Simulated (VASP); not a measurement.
Here is a VASP 6.6.1 calculation.

INCAR

```
PREC = Accurate
ENCUT = 520
EDIFF = 1E-6
ISMEAR = 0
SIGMA = 0.1
LREAL = False
LASPH = True
NELM = 150
ALGO = Normal
ISIF = 2
LWAVE = False
LCHARG = False
ISPIN = 2
MAGMOM = 0 0 0 1
LORBIT = 11
LMAXMIX = 4
LDIPOL = True
IDIPOL = 3
DIPOL = 0.5 0.5 0.331
NBANDS = 30
```

The input KPOINTS:

```
Automatic mesh
0
Gamma
  10 10 1
```

POSCAR

```
Pt3F
1.0
    2.7531447025      0.0000000000      0.0000000000
    0.0000000000      2.7531447025      0.0000000000
    0.0000000000      0.0000000000     20.7717313221
Pt F
3 1
Direct
    0.5000000000      0.5000000000      0.1925694078
    0.0000000000      0.0000000000      0.2833832765
    0.5000000000      0.5000000000      0.3741494246
    1.0000000000      0.5000000000      0.4747669402
```

Potentials or basis: VASP PAW LDA potentials, release 64 (Pt, F).

Run with:

```sh
$ cat potpaw_LDA.64/Pt/POTCAR potpaw_LDA.64/F/POTCAR > POTCAR
$ mpirun -np 1 vasp_std > vasp.out
```

Predict the net moment.

0.00 μB per cell.

Predict the largest force.

2.896 eV/Å.

Forces on the atoms (eV/Å):
```
Pt   0.000  0.000  0.050
Pt   0.000  0.000 -0.083
Pt   0.000  0.000  2.896
F    0.000  0.000 -2.863
```

Timing: the LDA single point behind this (4 atoms in its input) needed 5.8 min of wall time on one MPI rank of Intel Xeon 6975P-C (Granite Rapids). The host was shared, so the time is rough.
